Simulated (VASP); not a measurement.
# Cu (Cmcm) in VASP: a series of runs

Cu is run at these levels: r2SCAN; tasks: single point.

Program: VASP 6.6.1. These are calculated values, not measurements. Logs are shortened: lines on timing, memory, paths and dates and some standing lists are left out, and cuts for length are marked.

**1. The cell of the first run**

The structure is orthorhombic, space group Cmcm (No. 63). The conventional cell has a = 2.534 Å, b = 4.214 Å, c = 4.113 Å, α = 90.00°, β = 90.00°, γ = 90.00°. Cu (site symmetry m2m) has 12 Cu at 2.46 to 2.53 Å within 3.2 Å.

**2. Single point, r2SCAN (strain -0.0400 x Voigt [0, 1, 0, 0, 0, 0])**

Input file POSCAR:

```
Cu
1.0
    2.5340966698      0.0000000000      0.0000000000
   -1.2670483349      2.1068084080      0.0000000000
    0.0000000000      0.0000000000      4.1125710000
Cu
2
Direct
    0.3333333333      0.6666666667      0.2500000000
    0.6666666667      0.3333333333      0.7500000000
```

Input file INCAR.step1:

```
SYSTEM = Cu
PREC = Accurate ; ENCUT = 520
ISMEAR = 0 ; SIGMA = 0.15
LREAL = .FALSE. ; LASPH = .TRUE.
NELM = 80 ; NBANDS = 18
GGA = PE ; ALGO = Normal
EDIFF = 1E-4 ; LWAVE = .TRUE.
LCHARG = .FALSE.
```

Input file INCAR.step2:

```
SYSTEM = Cu
PREC = Accurate ; ENCUT = 520
EDIFF = 1E-7 ; ISMEAR = 0
SIGMA = 0.15 ; LREAL = .FALSE.
LASPH = .TRUE. ; NELM = 80
ALGO = Normal ; ISIF = 2
LWAVE = .FALSE. ; LCHARG = .FALSE.
METAGGA = R2SCAN ; LMIXTAU = .TRUE.
NBANDS = 18 ; ISTART = 1
```

Input file KPOINTS:

```
Automatic mesh
0
G
  24 24 12
  0 0 0
```

Potentials or basis: VASP PAW PBE potentials, release 64 (Cu).

On the command line:

```
cat potpaw_PBE.64/Cu/POTCAR > POTCAR
cp INCAR.step1 INCAR
mpirun -np 1 vasp_std > vasp.out
cp INCAR.step2 INCAR
mpirun -np 1 vasp_std > vasp.out
```

OUTCAR:

```text
SYSTEM = Cu
   PREC = Accurate
   ENCUT = 520
   EDIFF = 1E-7
   ISMEAR = 0
   LREAL = .FALSE.
   LASPH = .TRUE.
   NELM = 80
   ISIF = 2
   METAGGA = R2SCAN
   ISTART = 1

 ion  position               nearest neighbor table
   1  0.333  0.667  0.250-   2 2.49   2 2.49   2 2.52   2 2.52   2 2.52   2 2.52
   2  0.667  0.333  0.750-   1 2.49   1 2.49   1 2.52   1 2.52   1 2.52   1 2.52

  Warning from LATTYP: Monoclinic adjustment (A1->A3, A2->A1, A3->A2)!
  LATTYP: Found a base centered orthorhombic cell.
 ALAT       =     2.5340966698
 B/A-ratio  =     1.6627687752
 C/A-ratio  =     1.6228942838

  Lattice vectors:

 A1 = (   1.2670483349,  -2.1068084080,   0.0000000000)
 A2 = (   1.2670483349,   2.1068084080,   0.0000000000)
 A3 = (   0.0000000000,   0.0000000000,   4.1125710000)

Analysis of symmetry for initial positions (statically):
=====================================================================
 Subroutine PRICEL returns:
 Original cell was already a primitive cell.

 Routine SETGRP: Setting up the symmetry group for a
 base centered orthorhombic supercell.

 Subroutine GETGRP returns: Found  8 space group operations
 (whereof  4 operations were pure point group operations)
 out of a pool of  8 trial point group operations.

The static configuration has the point symmetry C_2h.
 The point group associated with its full space group is D_2h.

Analysis of symmetry for dynamics (positions and initial velocities):
=====================================================================
 Subroutine PRICEL returns:
 Original cell was already a primitive cell.

 Routine SETGRP: Setting up the symmetry group for a
 base centered orthorhombic supercell.

 Subroutine GETGRP returns: Found  8 space group operations
 (whereof  4 operations were pure point group operations)
 out of a pool of  8 trial point group operations.

The dynamic configuration has the point symmetry C_2h.
 The point group associated with its full space group is D_2h.

 Subroutine INISYM returns: Found  8 space group operations
 (whereof  4 operations are pure point group operations),
 and found     1 'primitive' translations

----------------------------------------------------------------------------------------

                                     Primitive cell

  volume of cell :      21.9564

  direct lattice vectors                    reciprocal lattice vectors
     2.534096670  0.000000000  0.000000000     0.394617937  0.237325804  0.000000000
    -1.267048335  2.106808408  0.000000000     0.000000000  0.474651609  0.000000000
     0.000000000  0.000000000  4.112571000     0.000000000  0.000000000  0.243156896

  length of vectors
     2.534096670  2.458465609  4.112571000     0.460485454  0.474651609  0.243156896

  position of ions in fractional coordinates (direct lattice)
     0.333333333  0.666666667  0.250000000
     0.666666667  0.333333333  0.750000000

  ion indices of the primitive-cell ions
   primitive index   ion index
                 1           1
                 2           2

----------------------------------------------------------------------------------------

 KPOINTS: Automatic mesh

Automatic generation of k-mesh.
 Grid dimensions read from file:
 generate k-points for:   24   24   12

 Generating k-lattice:

  Cartesian coordinates                     Fractional coordinates (reciprocal lattice)
     0.016442414  0.009888575  0.000000000     0.041666667 -0.000000000  0.000000000
     0.000000000  0.019777150  0.000000000     0.000000000  0.041666667  0.000000000
     0.000000000  0.000000000  0.020263075     0.000000000  0.000000000  0.083333333

  Length of vectors
     0.019186894  0.019777150  0.020263075

  Shift w.r.t. Gamma in fractional coordinates (k-lattice)
     0.000000000  0.000000000  0.000000000

 Subroutine IBZKPT returns following result:
 ===========================================

 Found   1099 irreducible k-points:

 Following reciprocal coordinates:
            Coordinates               Weight
  0.000000  0.000000  0.000000      1.000000
  0.041667  0.000000  0.000000      4.000000
  0.083333  0.000000  0.000000      4.000000
  0.125000  0.000000  0.000000      4.000000
  0.166667  0.000000  0.000000      4.000000
  0.208333  0.000000  0.000000      4.000000
[... 16 lines left out ...]
  0.375000  0.041667  0.000000      4.000000
  0.416667  0.041667  0.000000      4.000000
 [... further k-points ...]
   k-points           NKPTS =   1099   k-points in BZ     NKDIM =   1099   number of bands    NBANDS=     18
   number of dos      NEDOS =    301   number of ions     NIONS =      2
   total plane-waves  NPLWV =  11520
   dimension x,y,z NGX =    20 NGY =   18 NGZ =   32
   dimension x,y,z NGXF=    40 NGYF=   36 NGZF=   64
   ions per type =               2
   NGX,Y,Z   is equivalent  to a cutoff of  13.12, 12.17, 12.94 a.u.
   NGXF,Y,Z  is equivalent  to a cutoff of  26.24, 24.34, 25.87 a.u.
 SYSTEM =  Cu
   PREC   = accura    normal or accurate (medium, high low for compatibility)
   ISTART =      1    job   : 0-new  1-cont  2-samecut
   ICHARG =      0    charge: 1-file 2-atom 10-const
   ISPIN  =      1    spin polarized calculation?
   LNONCOLLINEAR =      F non collinear calculations
   LSORBIT =      F    spin-orbit coupling
   LASPH  =      T    aspherical Exc in radial PAW
   ENCUT  =  520.0 eV  38.22 Ry    6.18 a.u.   4.71  4.57  7.65*2*pi/ulx,y,z
   NELM   =     80;   NELMIN=  2; NELMDL=  0     # of ELM steps
   EDIFF  = 0.1E-06   stopping-criterion for ELM
   LREAL  =      F    real-space projection
   EDIFFG = 0.1E-05   stopping-criterion for IOM
   NSW    =      0    number of steps for IOM
   IBRION =     -1    ionic relax: 0-MD 1-quasi-New 2-CG
   NFREE  =      0    steps in history (QN), initial steepest desc. (CG)
   ISIF   =      2    stress and relaxation
   ISYM   =      2    0-nonsym 1-usesym 2-fastsym
   POTIM  = 0.5000    time-step for ionic-motion
   TEBEG  =    0.0;   TEEND  =   0.0 temperature during run
   PSTRESS=    0.0 pullay stress
   NELECT =      22.0000    total number of electrons
   NUPDOWN=      -1.0000    fix difference up-down
   EMIN   =  10.00;   EMAX   =-10.00  energy-range for DOS
   EFERMI =   0.00;   METHOD = LEGACY
   ISMEAR =     0;   SIGMA  =   0.15  broadening in eV -4-tet -1-fermi 0-gaus
   EFERMI_NEDOS =   21; number of points for ismear=-14 and -15
   IALGO  =     38    algorithm
   IMIX   =      4    mixing-type and parameters
     AMIX     =   0.40;   BMIX     =  1.00
     AMIX_MAG =   1.60;   BMIX_MAG =  1.00
  volume/ion in A,a.u.               =      10.98        74.08
  Fermi-wavevector in a.u.,A,eV,Ry     =   1.638181  3.095713 36.513092  2.683637
  Thomas-Fermi vector in A             =   2.729197
   LORBIT       =      0    0 simple, 1 ext, 2 COOP (PROOUT), +10 PAW based schemes
   METAGGA = R2SCAN    functional components
   LHFCALC =     F    Hartree Fock is set to
   AEXX    =    0.0000 exact exchange contribution
   IVDW    =     0    specifies the selected vdW correction
   LEPSILON=     F    determine dielectric tensor
   LRPA    =     F    only Hartree local field effects (RPA)
 non-spin polarized calculation
 Gauss-broadening in eV      SIGMA  =   0.15
  energy-cutoff  :      520.00
  volume of cell :       21.96
 maximum number of plane-waves:       608
   NGX =  9   NGY =  9   NGZ = 15

 number of electron      21.9999988 magnetization

 Free energy of the ion-electron system (eV)
  ---------------------------------------------------
  ext. energy  EPLUGINS =         0.00000000
  ---------------------------------------------------
  free energy    TOTEN  =       -21.60186945 eV

  energy without entropy =      -21.59517297  energy(sigma->0) =      -21.59852121

 E-fermi :   8.3270     XC(G=0): -14.2419

 val. band max:        8.3260674505   @ k =   0.0417   0.4583   0.2500
 cond. band min:       8.3278424138   @ k =  -0.3333   0.0417   0.3333
 fundamental gap:      0.0017749633
 Fermi energy:         8.3270189072

 k-point     1 :       0.0000    0.0000    0.0000
  band No.  band energies     occupation
      1      -1.9283      2.00000
      2       2.6221      2.00000
      3       4.8386      2.00000
      4       4.8906      2.00000
      5       5.0852      2.00000
      6       5.1760      2.00000
[... 10 lines left out ...]
     17      33.6417      0.00000
     18      33.6799      0.00000

 k-point     2 :       0.0417    0.0000    0.0000
  band No.  band energies     occupation
      1      -1.8673      2.00000
      2       2.6583      2.00000
      3       4.7922      2.00000
      4       4.9385      2.00000
      5       5.0835      2.00000
      6       5.1913      2.00000
[... 10 lines left out ...]
     17      33.7250      0.00000
     18      34.1227      0.00000

 k-point     3 :       0.0833    0.0000    0.0000
  band No.  band energies     occupation
      1      -1.6852      2.00000
      2       2.7630      2.00000
      3       4.7176      2.00000
      4       5.0059      2.00000
      5       5.0839      2.00000
      6       5.2399      2.00000
[... 10 lines left out ...]
     17      33.8162      0.00000
     18      34.7722      0.00000

 k-point     4 :       0.1250    0.0000    0.0000
  band No.  band energies     occupation
      1      -1.3852      2.00000
      2       2.9238      2.00000
      3       4.6280      2.00000
      4       5.0047      2.00000
      5       5.0969      2.00000
      6       5.1560      2.00000
[... 375 lines left out ...]
      4       4.4677      2.00000
      5       4.9855      2.00000
      6       5.0257      2.00000
[... 10 lines left out ...]
     17      24.5017      0.00000
     18      30.6851      0.00000

 k-point    23 :       0.3750    0.0417    0.0000
  band No.  band energies     occupation
      1       2.3845      2.00000
      2       3.3387      2.00000
      3       3.5436      2.00000
      4       4.5773      2.00000
      5       4.9367      2.00000
      6       5.1154      2.00000
[... 10 lines left out ...]
     17      23.6511      0.00000
     18      30.5203      0.00000

 k-point    24 :       0.4167    0.0417    0.0000
  band No.  band energies     occupation
      1       2.7528      2.00000
      2       3.2583      2.00000
      3       3.4706      2.00000
      4       4.7286      2.00000
      5       4.9089      2.00000
      6       5.1107      2.00000
[... 10 lines left out ...]
     17      23.2269      0.00000
     18      30.4343      0.00000

 [... further k-points ...]

------------------------ aborting loop because EDIFF is reached ----------------------------------------

  FORCE on cell =-STRESS in cart. coord.  units (eV):
  Direction    XX          YY          ZZ          XY          YZ          ZX
  --------------------------------------------------------------------------------------
  -------------------------------------------------------------------------------------
  Total        0.8674181      1.6906370      0.9527214      0.0000000      0.0000000      0.0000000
  in kB       63.2961679    123.3670892     69.5208159      0.0000000      0.0000000      0.0000000
  external PRESSURE =      85.3946910 kB  Pullay stress =       0.0000000 kB

 VOLUME and BASIS-vectors are now :
 -----------------------------------------------------------------------------
  energy-cutoff  :      520.00
  volume of cell :       21.96
      direct lattice vectors                 reciprocal lattice vectors
     2.534096670  0.000000000  0.000000000     0.394617937  0.237325804  0.000000000
    -1.267048335  2.106808408  0.000000000     0.000000000  0.474651609  0.000000000
     0.000000000  0.000000000  4.112571000     0.000000000  0.000000000  0.243156896

 POSITION                                       TOTAL-FORCE (eV/Angst)
 -----------------------------------------------------------------------------------
     -0.00000      1.40454      1.02814         0.000000     -0.078373      0.000000
      1.26705      0.70227      3.08443        -0.000000      0.078373      0.000000
 -----------------------------------------------------------------------------------
    total drift:                                0.000000     -0.000000      0.000000

  FREE ENERGIE OF THE ION-ELECTRON SYSTEM (eV)
  ---------------------------------------------------
  free  energy   TOTEN  =       -21.6018694452 eV

  energy  without entropy=      -21.5951729710  energy(sigma->0) =      -21.59852121
```

Wall time 11 min (1 thread of AMD EPYC 9R45 (Zen 5), shared host); peak memory 0.4 GiB.

What came out:

```
Free energy            : -21.6019 eV
Pressure               : 8.5 GPa
Largest force          : 0.078 eV/Å
Band gap on the k mesh : zero (bands 11 and 12 overlap by 6.59 eV)
```

Forces on the atoms (eV/Å):
```
Cu   0.000 -0.078  0.000
Cu   0.000  0.078  0.000
```

Levels at points of the mesh, in eV from the Fermi level:
```tsv
k point	band 8	band 9	band 10	band 11	band 12	band 13	band 14	band 15
(0.00, 0.00, 0.00)	-2.75	-2.70	-1.95	-1.90	-1.41	4.16	22.65	23.66
(0.50, 0.00, 0.00)	-1.81	-1.77	-1.71	-0.07	1.72	8.23	8.77	11.26
(0.00, 0.50, 0.00)	-1.81	-1.74	-1.64	0.21	2.16	8.78	9.30	11.72
(0.00, 0.00, 0.50)	-3.20	-2.20	-2.20	-2.13	-2.13	13.24	13.24	23.53
(0.50, 0.00, 0.50)	-2.13	-1.74	-1.74	0.33	0.33	5.36	5.36	18.41
(0.00, 0.50, 0.50)	-2.07	-1.68	-1.68	0.75	0.75	5.96	5.96	16.85
```

Caveat: the cell differs from its parent crystal (strain -0.0400 x Voigt [0, 1, 0, 0, 0, 0]); the stress differs along the axes, from 6 to 12 GPa; the PAW data sets were made with another functional, which shifts forces and pressure a little.

**3. Single point, r2SCAN (strain -0.0200 x Voigt [0, 1, 0, 0, 0, 0])**

Input file POSCAR:

```
Cu
1.0
    2.5340966698      0.0000000000      0.0000000000
   -1.2670483349      2.1507002499      0.0000000000
    0.0000000000      0.0000000000      4.1125710000
Cu
2
Direct
    0.3333333333      0.6666666667      0.2500000000
    0.6666666667      0.3333333333      0.7500000000
```

Input file INCAR.step1:

```
SYSTEM = Cu
  PREC = Accurate
  ENCUT = 520
  ISMEAR = 0
  SIGMA = 0.15
  LREAL = .False.
  LASPH = .True.
  NELM = 100
  NBANDS = 18
  GGA = PE
  ALGO = Normal
  EDIFF = 1E-4
  LWAVE = .True.
  LCHARG = .False.
```

Input file INCAR.step2:

```
SYSTEM = Cu
  PREC = Accurate
  ENCUT = 520
  EDIFF = 1E-6
  ISMEAR = 0
  SIGMA = 0.15
  LREAL = .False.
  LASPH = .True.
  NELM = 100
  ALGO = Normal
  ISIF = 2
  LWAVE = .False.
  LCHARG = .False.
  METAGGA = R2SCAN
  LMIXTAU = .True.
  NBANDS = 18
  ISTART = 1
```

Input file KPOINTS:

```
regular mesh
0
Gamma
  24 24 12
  0 0 0
```

Potentials or basis: VASP PAW PBE potentials, release 64 (Cu).

On the command line:

```
cat potpaw_PBE.64/Cu/POTCAR > POTCAR
cp INCAR.step1 INCAR
mpirun -np 1 vasp_std > vasp.out
cp INCAR.step2 INCAR
mpirun -np 1 vasp_std > vasp.out
```

It took 31 min on 1 thread of AMD EPYC 7R13, shared host; peak memory 0.45 GiB.

Results (log left out):

```yaml
Free_energy: -21.6286 eV
Pressure: 4.5 GPa
Largest_force: 0.037 eV/Å
Band_gap_on_the_k_mesh: zero (bands 11 and 12 overlap by 6.48 eV)
```

Forces in eV/Å, atoms in the order of the input:
```
Cu   0.000 -0.037  0.000
Cu   0.000  0.037  0.000
```

Stress tensor (GPa, compression positive):
```
3.04 0.00 0.00
0.00 6.02 0.00
0.00 0.00 4.45
```

Levels at points of the mesh, in eV from the Fermi level:
```csv
k point,band 7,band 8,band 9,band 10,band 11,band 12,band 13,band 14,band 15,band 16
"(0.00, 0.00, 0.00)",-2.94,-2.70,-2.68,-1.89,-1.87,-1.23,4.21,22.54,23.40,24.17
"(0.50, 0.00, 0.00)",-3.00,-1.78,-1.73,-1.67,-0.04,1.71,8.27,8.81,11.27,11.96
"(0.00, 0.50, 0.00)",-2.91,-1.75,-1.75,-1.64,0.09,1.93,8.55,9.07,11.49,12.22
"(0.00, 0.00, 0.50)",-3.21,-3.21,-2.14,-2.14,-2.11,-2.11,13.35,13.35,23.35,23.35
"(0.50, 0.00, 0.50)",-2.07,-2.07,-1.71,-1.71,0.42,0.42,5.32,5.32,17.78,17.78
"(0.00, 0.50, 0.50)",-2.05,-2.05,-1.68,-1.68,0.62,0.62,5.61,5.61,17.02,17.02
```

Caveat: the cell differs from its parent crystal (strain -0.0200 x Voigt [0, 1, 0, 0, 0, 0]); the cell stands under pressure; the PAW data sets were made with another functional, which shifts forces and pressure a little.
